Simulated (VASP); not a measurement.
# CrSeS in VASP: a series of runs

CrSeS is run at these levels: LDA, PBEsol; tasks: single point.

Program: VASP 6.6.1. These are calculated values, not measurements. Logs are shortened: lines on timing, memory, paths and dates and some standing lists are left out, and cuts for length are marked.

## (1) The cell of the first run

The cell holds a slab with vacuum, 3 atoms: a = 3.045 Å, b = 3.045 Å, c = 30.258 Å, α = 90.00°, β = 90.00°, γ = 120.00°.

## (2) Single point, LDA

Contents of INCAR:

```
  ALGO = Normal
  DIPOL = 0.5 0.5 0.297
  EDIFF = 1E-6
  ENCUT = 400
  GGA = CA
  GGA_COMPAT = F
  IDIPOL = 3
  ISIF = 2
  ISMEAR = -1
  LASPH = T
  LCHARG = F
  LDIPOL = T
  LREAL = F
  LWAVE = F
  NBANDS = 19
  NELM = 120
  NELMDL = -8
  PREC = Accurate
  SIGMA = 0.02
```

Contents of KPOINTS:

```
k-points
0
Gamma
  12 12 1
```

Contents of POSCAR:

```
CrSeS
1.0
    3.0445538175      0.0000000000      0.0000000000
   -1.5222769088      2.6366609491      0.0000000000
    0.0000000000      0.0000000000     30.2576682784
Cr S Se
1 1 1
Direct
    0.3333333333      0.6666666667      0.2994314813
    0.6666666667      0.3333333333      0.3461662157
    0.6666666667      0.3333333333      0.2467380823
```

Potentials or basis: VASP PAW LDA potentials, release 64 (Cr_pv, S, Se).

Launch:

```console
$ cat potpaw_LDA.64/Cr_pv/POTCAR potpaw_LDA.64/S/POTCAR potpaw_LDA.64/Se/POTCAR > POTCAR
$ mpirun -np 1 vasp_std > vasp.out
```

OUTCAR:

```text
EDIFF = 1E-6
   ENCUT = 400
   GGA = CA
   ISIF = 2
   ISMEAR = -1
   LASPH = T
   LREAL = F
   NELM = 120
   NELMDL = -8
   PREC = Accurate

 ion  position               nearest neighbor table
   1  0.333  0.667  0.299-   2 2.26   2 2.26   2 2.26   3 2.37   3 2.37   3 2.37
   2  0.667  0.333  0.346-   1 2.26   1 2.26   1 2.26
   3  0.667  0.333  0.247-   1 2.37   1 2.37   1 2.37

  LATTYP: Found a hexagonal cell.
 ALAT       =     3.0445538175
 C/A-ratio  =     9.9382931267

  Lattice vectors:

 A1 = (   3.0445538175,   0.0000000000,   0.0000000000)
 A2 = (  -1.5222769088,   2.6366609491,   0.0000000000)
 A3 = (   0.0000000000,   0.0000000000,  30.2576682784)

Analysis of symmetry for initial positions (statically):
=====================================================================
 Subroutine PRICEL returns:
 Original cell was already a primitive cell.

 Routine SETGRP: Setting up the symmetry group for a
 hexagonal supercell.

 Subroutine GETGRP returns: Found  6 space group operations
 (whereof  6 operations were pure point group operations)
 out of a pool of 24 trial point group operations.

The static configuration has the point symmetry C_3v.

Analysis of symmetry for dynamics (positions and initial velocities):
=====================================================================
 Subroutine PRICEL returns:
 Original cell was already a primitive cell.

 Routine SETGRP: Setting up the symmetry group for a
 hexagonal supercell.

 Subroutine GETGRP returns: Found  6 space group operations
 (whereof  6 operations were pure point group operations)
 out of a pool of 24 trial point group operations.

The dynamic configuration has the point symmetry C_3v.

 Subroutine INISYM returns: Found  6 space group operations
 (whereof  6 operations are pure point group operations),
 and found     1 'primitive' translations

----------------------------------------------------------------------------------------

                                     Primitive cell

  volume of cell :     242.8921

  direct lattice vectors                    reciprocal lattice vectors
     3.044553818  0.000000000  0.000000000     0.328455353  0.189633787  0.000000000
    -1.522276909  2.636660949  0.000000000     0.000000000  0.379267573  0.000000000
     0.000000000  0.000000000 30.257668278     0.000000000  0.000000000  0.033049473

  length of vectors
     3.044553818  3.044553817 30.257668278     0.379267573  0.379267573  0.033049473

  position of ions in fractional coordinates (direct lattice)
     0.333333333  0.666666667  0.299431481
     0.666666667  0.333333333  0.346166216
     0.666666667  0.333333333  0.246738082

  ion indices of the primitive-cell ions
   primitive index   ion index
                 1           1
                 2           2
                 3           3

----------------------------------------------------------------------------------------

 KPOINTS: k-points

Automatic generation of k-mesh.
 Grid dimensions read from file:
 generate k-points for:   12   12    1

 Generating k-lattice:

  Cartesian coordinates                     Fractional coordinates (reciprocal lattice)
     0.027371279  0.015802816  0.000000000     0.083333333  0.000000000  0.000000000
     0.000000000  0.031605631  0.000000000     0.000000000  0.083333333  0.000000000
     0.000000000  0.000000000  0.033049473     0.000000000  0.000000000  1.000000000

  Length of vectors
     0.031605631  0.031605631  0.033049473

  Shift w.r.t. Gamma in fractional coordinates (k-lattice)
     0.000000000  0.000000000  0.000000000

 Subroutine IBZKPT returns following result:
 ===========================================

 Found     19 irreducible k-points:

 Following reciprocal coordinates:
            Coordinates               Weight
  0.000000  0.000000  0.000000      1.000000
  0.083333 -0.000000  0.000000      6.000000
  0.166667 -0.000000  0.000000      6.000000
  0.250000  0.000000  0.000000      6.000000
  0.333333 -0.000000  0.000000      6.000000
  0.416667  0.000000  0.000000      6.000000
[... 11 lines left out ...]
  0.333333  0.250000  0.000000     12.000000
  0.333333  0.333333  0.000000      2.000000
   k-points           NKPTS =     19   k-points in BZ     NKDIM =     19   number of bands    NBANDS=     19
   number of dos      NEDOS =    301   number of ions     NIONS =      3
   total plane-waves  NPLWV =  80000
   dimension x,y,z NGX =    20 NGY =   20 NGZ =  200
   dimension x,y,z NGXF=    40 NGYF=   40 NGZF=  400
   ions per type =               1   1   1
   NGX,Y,Z   is equivalent  to a cutoff of  10.92, 10.92, 10.99 a.u.
   NGXF,Y,Z  is equivalent  to a cutoff of  21.84, 21.84, 21.98 a.u.
 SYSTEM =  unknown system
   PREC   = accura    normal or accurate (medium, high low for compatibility)
   ISTART =      0    job   : 0-new  1-cont  2-samecut
   ICHARG =      2    charge: 1-file 2-atom 10-const
   ISPIN  =      1    spin polarized calculation?
   LNONCOLLINEAR =      F non collinear calculations
   LSORBIT =      F    spin-orbit coupling
   LASPH  =      T    aspherical Exc in radial PAW
   ENCUT  =  400.0 eV  29.40 Ry    5.42 a.u.   4.96  4.96 49.34*2*pi/ulx,y,z
   NELM   =    120;   NELMIN=  2; NELMDL= -8     # of ELM steps
   EDIFF  = 0.1E-05   stopping-criterion for ELM
   LREAL  =      F    real-space projection
   EDIFFG = 0.1E-04   stopping-criterion for IOM
   NSW    =      0    number of steps for IOM
   IBRION =     -1    ionic relax: 0-MD 1-quasi-New 2-CG
   NFREE  =      0    steps in history (QN), initial steepest desc. (CG)
   ISIF   =      2    stress and relaxation
   ISYM   =      2    0-nonsym 1-usesym 2-fastsym
   POTIM  = 0.5000    time-step for ionic-motion
   TEBEG  =    0.0;   TEEND  =   0.0 temperature during run
   PSTRESS=    0.0 pullay stress
   NELECT =      24.0000    total number of electrons
   NUPDOWN=      -1.0000    fix difference up-down
   EMIN   =  10.00;   EMAX   =-10.00  energy-range for DOS
   EFERMI =   0.00;   METHOD = LEGACY
   ISMEAR =    -1;   SIGMA  =   0.02  broadening in eV -4-tet -1-fermi 0-gaus
   EFERMI_NEDOS =   21; number of points for ismear=-14 and -15
   IALGO  =     38    algorithm
   IMIX   =      4    mixing-type and parameters
     AMIX     =   0.40;   BMIX     =  1.00
     AMIX_MAG =   1.60;   BMIX_MAG =  1.00
  volume/ion in A,a.u.               =      80.96       546.37
  Fermi-wavevector in a.u.,A,eV,Ry     =   0.756846  1.430231  7.793630  0.572816
  Thomas-Fermi vector in A             =   1.855059
   LORBIT       =      0    0 simple, 1 ext, 2 COOP (PROOUT), +10 PAW based schemes
   GGA     = CA    functional components
   LHFCALC =     F    Hartree Fock is set to
   AEXX    =    0.0000 exact exchange contribution
   IVDW    =     0    specifies the selected vdW correction
   LEPSILON=     F    determine dielectric tensor
   LRPA    =     F    only Hartree local field effects (RPA)
 non-spin polarized calculation
  energy-cutoff  :      400.00
  volume of cell :      242.89
 maximum number of plane-waves:      4485
 NGX is ok and might be reduce to    20
   NGX =  9   NGY =  9   NGZ = 99

 dipolmoment           0.000000      0.000000     -0.000004 electrons x Angstroem

 number of electron      23.9999991 magnetization

 dipolmoment           0.000000      0.000000      0.035416 electrons x Angstroem

 Free energy of the ion-electron system (eV)
  ---------------------------------------------------
  ext. energy  EPLUGINS =         0.00000000
  ---------------------------------------------------
  free energy    TOTEN  =       -21.32689808 eV

  energy without entropy =      -21.32689808  energy(sigma->0) =      -21.32689808

 E-fermi :  -2.7597     XC(G=0):  -2.6734

 val. band max:       -3.2936014329   @ k =   0.3333   0.3333   0.0000
 cond. band min:      -2.3154794492   @ k =   0.3333   0.3333   0.0000
 fundamental gap:      0.9781219838
 Fermi energy:        -2.7597426846

 k-point     1 :       0.0000    0.0000    0.0000
  band No.  band energies     occupation
      1     -45.8186      2.00000
      2     -45.6812      2.00000
      3     -45.6812      2.00000
      4     -18.5029      2.00000
      5     -16.9166      2.00000
      6      -9.1539      2.00000
[... 11 lines left out ...]
     18       2.2623      0.00000
     19       2.4291      0.00000

 k-point     2 :       0.0833   -0.0000    0.0000
  band No.  band energies     occupation
      1     -45.8169      2.00000
      2     -45.6910      2.00000
      3     -45.6835      2.00000
      4     -18.3833      2.00000
      5     -16.8279      2.00000
      6      -9.0365      2.00000
[... 11 lines left out ...]
     18       2.4144      0.00000
     19       2.5770      0.00000

 k-point     3 :       0.1667   -0.0000    0.0000
  band No.  band energies     occupation
      1     -45.8120      2.00000
      2     -45.7175      2.00000
      3     -45.6898      2.00000
      4     -18.0346      2.00000
      5     -16.5708      2.00000
      6      -8.7107      2.00000
[... 11 lines left out ...]
     18       2.8567      0.00000
     19       2.9970      0.00000

 k-point     4 :       0.2500    0.0000    0.0000
  band No.  band energies     occupation
      1     -45.8052      2.00000
      2     -45.7533      2.00000
      3     -45.6982      2.00000
      4     -17.4922      2.00000
      5     -16.1763      2.00000
      6      -8.3033      2.00000
[... 297 lines left out ...]
     18       3.2100      0.00000
     19       4.7504      0.00000

 k-point    18 :       0.3333    0.2500    0.0000
  band No.  band energies     occupation
      1     -45.7999      2.00000
      2     -45.7890      2.00000
      3     -45.7564      2.00000
      4     -15.6924      2.00000
      5     -14.9210      2.00000
      6      -8.9368      2.00000
[... 11 lines left out ...]
     18       2.6429      0.00000
     19       4.3535      0.00000

 k-point    19 :       0.3333    0.3333    0.0000
  band No.  band energies     occupation
      1     -45.7890      2.00000
      2     -45.7882      2.00000
      3     -45.7732      2.00000
      4     -15.5651      2.00000
      5     -14.8305      2.00000
      6      -8.5172      2.00000
[... 11 lines left out ...]
     18       2.7136      0.00000
     19       3.6745      0.00000

------------------------ aborting loop because EDIFF is reached ----------------------------------------

 vacuum level on the upper side and lower side of the slab       (xc-potential included)         0.384        -0.399

  FORCE on cell =-STRESS in cart. coord.  units (eV):
  Direction    XX          YY          ZZ          XY          YZ          ZX
  --------------------------------------------------------------------------------------
  -------------------------------------------------------------------------------------
  Total       -0.0878218     -0.0878218     -0.0608726      0.0000000      0.0000000      0.0000000
  in kB       -0.5792944     -0.5792944     -0.4015312      0.0000000      0.0000000      0.0000000
  external PRESSURE =      -0.5200400 kB  Pullay stress =       0.0000000 kB

 VOLUME and BASIS-vectors are now :
 -----------------------------------------------------------------------------
  energy-cutoff  :      400.00
  volume of cell :      242.89
      direct lattice vectors                 reciprocal lattice vectors
     3.044553818  0.000000000  0.000000000     0.328455353  0.189633787  0.000000000
    -1.522276909  2.636660949  0.000000000     0.000000000  0.379267573  0.000000000
     0.000000000  0.000000000 30.257668278     0.000000000  0.000000000  0.033049473

 POSITION                                       TOTAL-FORCE (eV/Angst)
 -----------------------------------------------------------------------------------
     -0.00000      1.75777      9.06010        -0.000000     -0.000000      0.047851
      1.52228      0.87889     10.47418         0.000000     -0.000000     -0.004137
      1.52228      0.87889      7.46572        -0.000000      0.000000     -0.043715
 -----------------------------------------------------------------------------------
    total drift:                               -0.000001      0.000001      0.001318

  FREE ENERGIE OF THE ION-ELECTRON SYSTEM (eV)
  ---------------------------------------------------
  free  energy   TOTEN  =       -21.3268980841 eV

  energy  without entropy=      -21.3268980841  energy(sigma->0) =      -21.32689808

 vacuum level on the upper side and lower side of the slab         2.892         2.094
```

It took 60 s on 1 thread of Intel Xeon 6975P-C (Granite Rapids), shared host; peak memory 0.24 GiB.

What came out:

```
Free energy            : -21.3269 eV
Largest force          : 0.048 eV/Å
Band gap on the k mesh : 0.98 eV
```

Forces in eV/Å, atoms in the order of the input:
```
Cr   0.000  0.000  0.048
S    0.000  0.000 -0.004
Se   0.000  0.000 -0.044
```

Levels at points of the mesh, in eV from the valence-band top:
| k point | band 8 | band 9 | band 10 | band 11 | band 12 | band 13 | band 14 | band 15 | band 16 | band 17 |
| --- | --- | --- | --- | --- | --- | --- | --- | --- | --- | --- |
| (0.00, 0.00, 0.00) | -1.95 | -1.95 | -0.89 | -0.89 | -0.10 | 3.04 | 3.04 | 3.52 | 3.52 | 4.77 |
| (0.50, 0.00, 0.00) | -3.81 | -2.54 | -1.70 | -0.72 | -0.59 | 1.26 | 1.53 | 3.25 | 3.57 | 5.21 |

Spin polarisation is off, so any magnetic state and its effect on volume and gap are missing.

## (3) Single point, PBEsol

This run uses another cell than the first one.

Contents of INCAR:

```
SYSTEM = CrSeS
PREC = Accurate
ENCUT = 400
EDIFF = 1E-6
ISMEAR = -1
SIGMA = 0.02
LREAL = .FALSE.
LASPH = .TRUE.
NELM = 120
ALGO = Normal
ISIF = 2
LWAVE = .FALSE.
LCHARG = .FALSE.
LDIPOL = .TRUE.
IDIPOL = 3
DIPOL = 0.5 0.5 0.297
GGA = PS
NBANDS = 19
GGA_COMPAT = .FALSE.
NELMDL = -8
```

Contents of KPOINTS:

```
Automatic mesh
0
G
  12 12 1
  0 0 0
```

Contents of POSCAR:

```
CrSeS
1.0
    3.0719386043      0.0000000000      0.0000000000
   -1.5359693022      2.6603768702      0.0000000000
    0.0000000000      0.0000000000     30.2576682784
Cr S Se
1 1 1
Direct
    0.3333333333      0.6666666667      0.2994557931
    0.6666666667      0.3333333333      0.3464547845
    0.6666666667      0.3333333333      0.2464252016
```

Potentials or basis: VASP PAW PBE potentials, release 64 (Cr_pv, S, Se).

Launch:

```console
$ cat potpaw_PBE.64/Cr_pv/POTCAR potpaw_PBE.64/S/POTCAR potpaw_PBE.64/Se/POTCAR > POTCAR
$ mpirun -np 1 vasp_std > vasp.out
```

Wall time 76 s (1 thread of Intel Xeon 6975P-C (Granite Rapids), shared host); peak memory 0.29 GiB.

Results (log left out):

| Property | Result |
| --- | --- |
| Free energy | -20.3483 eV |
| Largest force | 0.036 eV/Å |
| Band gap on the k mesh | 0.94 eV |

Forces in eV/Å, atoms in the order of the input:
```
Cr   0.000  0.000  0.036
S    0.000  0.000 -0.013
Se   0.000  0.000 -0.023
```

Levels at points of the mesh, in eV from the valence-band top:
```tsv
k point	band 9	band 10	band 11	band 12	band 13	band 14	band 15	band 16
(0.00, 0.00, 0.00)	-1.93	-0.88	-0.88	-0.07	2.93	2.93	3.39	3.39
(0.50, 0.00, 0.00)	-2.51	-1.70	-0.71	-0.65	1.21	1.47	3.16	3.46
```

Caveat: the PAW data sets were made with another functional, which shifts forces and pressure a little. Spin polarisation is off, so any magnetic state and its effect on volume and gap are missing.
